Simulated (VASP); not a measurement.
Here is a VASP 6.6.1 calculation.

INCAR

```
SYSTEM = GaN
ALGO = Normal ; DIPOL = 0.5 0.5 0.640
EDIFF = 1E-6 ; ENCUT = 520
GGA = PS ; GGA_COMPAT = .False.
IDIPOL = 3 ; ISIF = 2
ISMEAR = 0 ; IVDW = 12
LASPH = .True. ; LCHARG = .False.
LDIPOL = .True. ; LREAL = .False.
LWAVE = .False. ; NBANDS = 16
NELM = 120 ; NELMDL = -8
PREC = Accurate ; SIGMA = 0.04
```

KPOINTS

```
k-points
0
Gamma
  12 12 1
  0 0 0
```

The input POSCAR:

```
GaN
1.0
    3.1477925261      0.0000000000      0.0000000000
   -1.5738962631      2.7260682935      0.0000000000
    0.0000000000      0.0000000000     21.3200000000
Ga N
1 1
Direct
    0.3333333333      0.6666666667      0.6388484909
    0.0000000000      0.0000000000      0.6406815064
```

Potentials or basis: VASP PAW PBE potentials, release 64 (Ga_d, N).

Run with:

```console
$ cat potpaw_PBE.64/Ga_d/POTCAR potpaw_PBE.64/N/POTCAR > POTCAR
$ mpirun -np 1 vasp_std > vasp.out
```

Q: What does it give for the largest force?

A: 0.140 eV/Å.

Q: What does it give for the band gap on the k mesh?

A: 2.52 eV (least direct gap 2.68 eV).

Q: Estimate the dispersion energy per atom.

A: -0.067 eV.

Forces on the atoms (eV/Å):
```
Ga   0.000  0.000  0.140
N    0.000  0.000 -0.140
```

Caveat: the PAW data sets were made with another functional, which shifts forces and pressure a little.

Run time: the PBEsol+D3(BJ) single point behind this (2 atoms in its input) needed 3.7 min of wall time on one MPI rank of Intel Xeon 8259CL. The host was shared with other jobs, which can slow a run.
